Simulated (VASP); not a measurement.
# MgCd2N2 (P-3m1) in VASP: further runs

Runs on MgCd2N2. Level: PBE. Tasks: single point.

Everything below comes from runs of VASP 6.6.1. Logs are shortened: lines on timing, memory, paths and dates and some standing lists are left out, and cuts for length are marked.

**1. The cell of the first run**

Symmetry: P-3m1, No. 164, trigonal system. The conventional cell has a = 3.456 Å, b = 3.456 Å, c = 6.713 Å, α = 90.00°, β = 90.00°, γ = 120.00°. Mg (site symmetry -3m) has 6 N at 2.34 Å and 6 Cd at 3.01 Å within 3.1 Å. Within 3.1 Å of Cd (site symmetry 3m) lie 3 N at 2.25 Å and 3 Cd at 2.98 Å and 3 Mg at 3.01 Å. N (site symmetry 3m) has 3 Cd at 2.25 Å and 3 Mg at 2.34 Å within 3.0 Å.

**2. Single point, PBE**

Input file INCAR:

```
SYSTEM = MgCd2N2
ALGO = Normal
EDIFF = 1E-6
ENCUT = 600
GGA = PE
GGA_COMPAT = .False.
ISIF = 2
ISMEAR = -1
LASPH = .True.
LCHARG = .True.
LELF = .True.
LREAL = .False.
LVHAR = .True.
LWAVE = .False.
NBANDS = 26
NELM = 120
PREC = Accurate
SIGMA = 0.02
```

Input file KPOINTS:

```
k-points
0
Gamma
  6 6 4
  0 0 0
```

Input file POSCAR:

```
MgCd2N2
1.0
    3.4557989910      0.0000000000      0.0000000000
   -1.7278994955      2.9928097166      0.0000000000
    0.0000000000      0.0000000000      6.7130979166
Mg Cd N
1 2 2
Direct
    0.0000000000      0.0000000000      0.0000000000
    0.3333333333      0.6666666667      0.6651542565
    0.6666666667      0.3333333333      0.3348457435
    0.3333333333      0.6666666667      0.1812331138
    0.6666666667      0.3333333333      0.8187668862
```

Potentials or basis: VASP PAW PBE potentials, release 64 (Mg, Cd, N).

The run is started by

```
$ cat potpaw_PBE.64/Mg/POTCAR potpaw_PBE.64/Cd/POTCAR potpaw_PBE.64/N/POTCAR > POTCAR
$ mpirun -np 1 vasp_std > vasp.out
```

OUTCAR:

```text
SYSTEM = MgCd2N2
   EDIFF = 1E-6
   ENCUT = 600
   GGA = PE
   ISIF = 2
   ISMEAR = -1
   LASPH = .True.
   LREAL = .False.
   NELM = 120
   PREC = Accurate

 ion  position               nearest neighbor table
   1  0.000  0.000  0.000-   4 2.34   5 2.34   5 2.34   4 2.34   5 2.34   4 2.34   2 3.01   3 3.01
                             2 3.01   3 3.01   3 3.01   2 3.01
   2  0.333  0.667  0.665-   5 2.25   5 2.25   5 2.25   3 2.98   3 2.98   3 2.98   1 3.01   1 3.01
                             1 3.01
   3  0.667  0.333  0.335-   4 2.25   4 2.25   4 2.25   2 2.98   2 2.98   2 2.98   1 3.01   1 3.01
                             1 3.01
   4  0.333  0.667  0.181-   3 2.25   3 2.25   3 2.25   1 2.34   1 2.34   1 2.34
   5  0.667  0.333  0.819-   2 2.25   2 2.25   2 2.25   1 2.34   1 2.34   1 2.34

  LATTYP: Found a hexagonal cell.
 ALAT       =     3.4557989910
 C/A-ratio  =     1.9425602977

  Lattice vectors:

 A1 = (   3.4557989910,   0.0000000000,   0.0000000000)
 A2 = (  -1.7278994955,   2.9928097166,   0.0000000000)
 A3 = (   0.0000000000,   0.0000000000,   6.7130979166)

Analysis of symmetry for initial positions (statically):
=====================================================================
 Subroutine PRICEL returns:
 Original cell was already a primitive cell.

 Routine SETGRP: Setting up the symmetry group for a
 hexagonal supercell.

 Subroutine GETGRP returns: Found 12 space group operations
 (whereof 12 operations were pure point group operations)
 out of a pool of 24 trial point group operations.

The static configuration has the point symmetry D_3d.

Analysis of symmetry for dynamics (positions and initial velocities):
=====================================================================
 Subroutine PRICEL returns:
 Original cell was already a primitive cell.

 Routine SETGRP: Setting up the symmetry group for a
 hexagonal supercell.

 Subroutine GETGRP returns: Found 12 space group operations
 (whereof 12 operations were pure point group operations)
 out of a pool of 24 trial point group operations.

The dynamic configuration has the point symmetry D_3d.

 Subroutine INISYM returns: Found 12 space group operations
 (whereof 12 operations are pure point group operations),
 and found     1 'primitive' translations

----------------------------------------------------------------------------------------

                                     Primitive cell

  volume of cell :      69.4305

  direct lattice vectors                    reciprocal lattice vectors
     3.455798991  0.000000000  0.000000000     0.289368682  0.167067087  0.000000000
    -1.727899495  2.992809717  0.000000000     0.000000000  0.334134173  0.000000000
     0.000000000  0.000000000  6.713097917     0.000000000  0.000000000  0.148962523

  length of vectors
     3.455798991  3.455798991  6.713097917     0.334134173  0.334134173  0.148962523

  position of ions in fractional coordinates (direct lattice)
     0.000000000  0.000000000  0.000000000
     0.333333333  0.666666667  0.665154257
     0.666666667  0.333333333  0.334845743
     0.333333333  0.666666667  0.181233114
     0.666666667  0.333333333  0.818766886

  ion indices of the primitive-cell ions
   primitive index   ion index
                 1           1
                 2           2
                 3           3
                 4           4
                 5           5

----------------------------------------------------------------------------------------

 KPOINTS: k-points

Automatic generation of k-mesh.
 Grid dimensions read from file:
 generate k-points for:    6    6    4

 Generating k-lattice:

  Cartesian coordinates                     Fractional coordinates (reciprocal lattice)
     0.048228114  0.027844514  0.000000000     0.166666667  0.000000000  0.000000000
     0.000000000  0.055689029  0.000000000     0.000000000  0.166666667  0.000000000
     0.000000000  0.000000000  0.037240631     0.000000000  0.000000000  0.250000000

  Length of vectors
     0.055689029  0.055689029  0.037240631

  Shift w.r.t. Gamma in fractional coordinates (k-lattice)
     0.000000000  0.000000000  0.000000000

 Subroutine IBZKPT returns following result:
 ===========================================

 Found     24 irreducible k-points:

 Following reciprocal coordinates:
            Coordinates               Weight
  0.000000  0.000000  0.000000      1.000000
  0.166667 -0.000000  0.000000      6.000000
  0.333333  0.000000  0.000000      6.000000
  0.500000  0.000000  0.000000      3.000000
  0.166667  0.166667  0.000000      6.000000
  0.333333  0.166667  0.000000     12.000000
[... 16 lines left out ...]
  0.333333  0.166667  0.500000     12.000000
  0.333333  0.333333  0.500000      2.000000
   k-points           NKPTS =     24   k-points in BZ     NKDIM =     24   number of bands    NBANDS=     26
   number of dos      NEDOS =    301   number of ions     NIONS =      5
   total plane-waves  NPLWV =  42336
   dimension x,y,z NGX =    28 NGY =   28 NGZ =   54
   dimension x,y,z NGXF=    56 NGYF=   56 NGZF=  108
   ions per type =               1   2   2
   NGX,Y,Z   is equivalent  to a cutoff of  13.47, 13.47, 13.37 a.u.
   NGXF,Y,Z  is equivalent  to a cutoff of  26.94, 26.94, 26.75 a.u.
 SYSTEM =  MgCd2N2
   PREC   = accura    normal or accurate (medium, high low for compatibility)
   ISTART =      0    job   : 0-new  1-cont  2-samecut
   ICHARG =      2    charge: 1-file 2-atom 10-const
   ISPIN  =      1    spin polarized calculation?
   LNONCOLLINEAR =      F non collinear calculations
   LSORBIT =      F    spin-orbit coupling
   LASPH  =      T    aspherical Exc in radial PAW
   ENCUT  =  600.0 eV  44.10 Ry    6.64 a.u.   6.90  6.90 13.41*2*pi/ulx,y,z
   NELM   =    120;   NELMIN=  2; NELMDL= -5     # of ELM steps
   EDIFF  = 0.1E-05   stopping-criterion for ELM
   LREAL  =      F    real-space projection
   EDIFFG = 0.1E-04   stopping-criterion for IOM
   NSW    =      0    number of steps for IOM
   IBRION =     -1    ionic relax: 0-MD 1-quasi-New 2-CG
   NFREE  =      0    steps in history (QN), initial steepest desc. (CG)
   ISIF   =      2    stress and relaxation
   ISYM   =      2    0-nonsym 1-usesym 2-fastsym
   POTIM  = 0.5000    time-step for ionic-motion
   TEBEG  =    0.0;   TEEND  =   0.0 temperature during run
   PSTRESS=    0.0 pullay stress
   NELECT =      36.0000    total number of electrons
   NUPDOWN=      -1.0000    fix difference up-down
   EMIN   =  10.00;   EMAX   =-10.00  energy-range for DOS
   EFERMI =   0.00;   METHOD = LEGACY
   ISMEAR =    -1;   SIGMA  =   0.02  broadening in eV -4-tet -1-fermi 0-gaus
   EFERMI_NEDOS =   21; number of points for ismear=-14 and -15
   IALGO  =     38    algorithm
   IMIX   =      4    mixing-type and parameters
     AMIX     =   0.40;   BMIX     =  1.00
     AMIX_MAG =   1.60;   BMIX_MAG =  1.00
  volume/ion in A,a.u.               =      13.89        93.71
  Fermi-wavevector in a.u.,A,eV,Ry     =   1.315201  2.485370 23.534729  1.729754
  Thomas-Fermi vector in A             =   2.445400
   LORBIT       =      0    0 simple, 1 ext, 2 COOP (PROOUT), +10 PAW based schemes
   GGA     = PE    functional components
   LHFCALC =     F    Hartree Fock is set to
   AEXX    =    0.0000 exact exchange contribution
   IVDW    =     0    specifies the selected vdW correction
   LEPSILON=     F    determine dielectric tensor
   LRPA    =     F    only Hartree local field effects (RPA)
 non-spin polarized calculation
  energy-cutoff  :      600.00
  volume of cell :       69.43
 maximum number of plane-waves:      2338
   NGX = 13   NGY = 13   NGZ = 27

 number of electron      36.0000000 magnetization

 Free energy of the ion-electron system (eV)
  ---------------------------------------------------
  ext. energy  EPLUGINS =         0.00000000
  ---------------------------------------------------
  free energy    TOTEN  =       -18.36602183 eV

  energy without entropy =      -18.36362604  energy(sigma->0) =      -18.36482394

 E-fermi :   3.2468     XC(G=0): -11.1419

 val. band max:        3.2271184458   @ k =   0.1667  -0.0000   0.0000
 cond. band min:       3.2530138911   @ k =   0.0000   0.0000   0.5000
 fundamental gap:      0.0258954452
 Fermi energy:         3.2467572727

 k-point     1 :       0.0000    0.0000    0.0000
  band No.  band energies     occupation
      1     -10.9779      2.00000
      2     -10.1098      2.00000
      3      -5.2612      2.00000
      4      -5.2612      2.00000
      5      -5.1763      2.00000
      6      -5.0972      2.00000
[... 18 lines left out ...]
     25      13.2865      0.00000
     26      13.2865      0.00000

 k-point     2 :       0.1667   -0.0000    0.0000
  band No.  band energies     occupation
      1     -10.7868      2.00000
      2     -10.0286      2.00000
      3      -5.3275      2.00000
      4      -5.2442      2.00000
      5      -5.1467      2.00000
      6      -5.0986      2.00000
[... 18 lines left out ...]
     25      12.6256      0.00000
     26      13.5387      0.00000

 k-point     3 :       0.3333    0.0000    0.0000
  band No.  band energies     occupation
      1     -10.3662      2.00000
      2      -9.9066      2.00000
      3      -5.4492      2.00000
      4      -5.2191      2.00000
      5      -5.1661      2.00000
      6      -4.9998      2.00000
[... 18 lines left out ...]
     25      11.9952      0.00000
     26      13.3364      0.00000

 k-point     4 :       0.5000    0.0000    0.0000
  band No.  band energies     occupation
      1     -10.0984      2.00000
      2      -9.9070      2.00000
      3      -5.4832      2.00000
      4      -5.3148      2.00000
      5      -5.2791      2.00000
      6      -4.7557      2.00000
[... 18 lines left out ...]
     25      12.0145      0.00000
     26      13.5167      0.00000
[... 496 lines left out ...]
      1     -10.4237      2.00000
      2      -9.9791      2.00000
      3      -5.4735      2.00000
      4      -5.2557      2.00000
      5      -5.1367      2.00000
      6      -4.9792      2.00000
[... 18 lines left out ...]
     25      12.6247      0.00000
     26      12.9798      0.00000

 k-point    23 :       0.3333    0.1667    0.5000
  band No.  band energies     occupation
      1     -10.1009      2.00000
      2      -9.8929      2.00000
      3      -5.4503      2.00000
      4      -5.3954      2.00000
      5      -5.2116      2.00000
      6      -4.8553      2.00000
[... 18 lines left out ...]
     25      11.7294      0.00000
     26      13.0999      0.00000

 k-point    24 :       0.3333    0.3333    0.5000
  band No.  band energies     occupation
      1      -9.9318      2.00000
      2      -9.9318      2.00000
      3      -5.5447      2.00000
      4      -5.2289      2.00000
      5      -5.2289      2.00000
      6      -4.9638      2.00000
[... 18 lines left out ...]
     25      11.2190      0.00000
     26      13.6085      0.00000

------------------------ aborting loop because EDIFF is reached ----------------------------------------

  FORCE on cell =-STRESS in cart. coord.  units (eV):
  Direction    XX          YY          ZZ          XY          YZ          ZX
  --------------------------------------------------------------------------------------
  -------------------------------------------------------------------------------------
  Total        1.7476155      1.7476155      1.6280524     -0.0000000     -0.0000000      0.0000000
  in kB       40.3279275     40.3279275     37.5688941     -0.0000000     -0.0000000      0.0000000
  external PRESSURE =      39.4082497 kB  Pullay stress =       0.0000000 kB

 VOLUME and BASIS-vectors are now :
 -----------------------------------------------------------------------------
  energy-cutoff  :      600.00
  volume of cell :       69.43
      direct lattice vectors                 reciprocal lattice vectors
     3.455798991  0.000000000  0.000000000     0.289368682  0.167067087  0.000000000
    -1.727899495  2.992809717  0.000000000     0.000000000  0.334134173  0.000000000
     0.000000000  0.000000000  6.713097917     0.000000000  0.000000000  0.148962523

 POSITION                                       TOTAL-FORCE (eV/Angst)
 -----------------------------------------------------------------------------------
      0.00000      0.00000      0.00000        -0.000000      0.000000      0.000000
     -0.00000      1.99521      4.46525         0.000000      0.000000     -0.187905
      1.72790      0.99760      2.24785        -0.000000      0.000000      0.187905
     -0.00000      1.99521      1.21664         0.000000      0.000000     -0.284605
      1.72790      0.99760      5.49646        -0.000000     -0.000000      0.284605
 -----------------------------------------------------------------------------------
    total drift:                                0.000000     -0.000000     -0.000000

  FREE ENERGIE OF THE ION-ELECTRON SYSTEM (eV)
  ---------------------------------------------------
  free  energy   TOTEN  =       -18.3660218338 eV

  energy  without entropy=      -18.3636260385  energy(sigma->0) =      -18.36482394
```

Run time: 54 s. Hardware: 1 thread of Intel Xeon (Emerald Rapids), shared host; peak memory 0.22 GiB.

Results:

| Property | Result |
| --- | --- |
| Free energy | -18.3660 eV |
| Pressure | 3.9 GPa |
| Largest force | 0.285 eV/Å |
| Band gap on the k mesh | zero (bands 18 and 19 overlap by 0.04 eV) |

Forces on the atoms (eV/Å):
```
Mg   0.000  0.000  0.000
Cd   0.000  0.000 -0.188
Cd   0.000  0.000  0.188
N    0.000  0.000 -0.285
N    0.000  0.000  0.285
```

Levels at points of the mesh, in eV from the Fermi level:
```
           k point  band 14  band 15  band 16  band 17  band 18  band 19  band 20  band 21  band 22  band 23
(0.00, 0.00, 0.00)    -1.19    -1.10    -0.40    -0.40     0.02     0.02     3.13     4.21     9.53    10.02
(0.50, 0.00, 0.00)    -4.13    -2.64    -1.93    -1.66    -0.68     1.60     2.52     4.94     6.00     8.21
(0.00, 0.00, 0.50)    -2.77    -0.38    -0.38     0.01     0.01     1.11     1.85     4.04     9.14     9.29
(0.50, 0.00, 0.50)    -4.57    -2.06    -1.46    -1.29    -1.08     1.15     1.83     5.65     6.02     7.76
```

Caveat: the cell stands under pressure; semilocal functionals underestimate gaps, and a narrow one can read as zero.

**3. Single point, PBE**

Input file INCAR:

```
PREC = Accurate
ENCUT = 600
EDIFF = 1E-6
ISMEAR = 1
SIGMA = 0.5
LREAL = False
LASPH = True
NELM = 120
ALGO = Normal
ISIF = 2
LWAVE = False
LCHARG = False
GGA = PE
NBANDS = 26
GGA_COMPAT = False
```

Input file KPOINTS:

```
regular mesh
0
Gamma
  6 6 4
```

POSCAR is that of step 2.

Potentials or basis: VASP PAW PBE potentials, release 64 (Mg, Cd, N).

The run is started by

```
$ cat potpaw_PBE.64/Mg/POTCAR potpaw_PBE.64/Cd/POTCAR potpaw_PBE.64/N/POTCAR > POTCAR
$ mpirun -np 1 vasp_std > vasp.out
```

Wall time 41 s (1 thread of Intel Xeon 8481C, shared host); peak memory 0.22 GiB.

The run converged. Its results:

```
Free energy            : -18.3609 eV
Pressure               : 3.9 GPa
Largest force          : 0.271 eV/Å
Band gap on the k mesh : zero (bands 18 and 19 overlap by 0.05 eV)
```

Forces in eV/Å, atoms in the order of the input:
```
Mg   0.000  0.000  0.000
Cd   0.000  0.000 -0.172
Cd   0.000  0.000  0.172
N    0.000  0.000 -0.271
N    0.000  0.000  0.271
```

Stress tensor (GPa, compression positive):
```
4.12 0.00 0.00
0.00 4.12 0.00
0.00 0.00 3.51
```

Levels at points of the mesh, in eV from the Fermi level:
```
           k point  band 16  band 17  band 18  band 19  band 20  band 21
(0.00, 0.00, 0.00)    -0.46    -0.46    -0.04    -0.04     3.07     4.15
(0.50, 0.00, 0.00)    -1.99    -1.72    -0.74     1.53     2.46     4.88
(0.00, 0.00, 0.50)    -0.44    -0.05    -0.05     1.04     1.78     3.98
(0.50, 0.00, 0.50)    -1.52    -1.35    -1.14     1.08     1.77     5.59
```

Caveat: the cell stands under pressure; semilocal functionals underestimate gaps, and a narrow one can read as zero.

The gap in the log of VASP goes by the Fermi energy; the results here count the filled bands.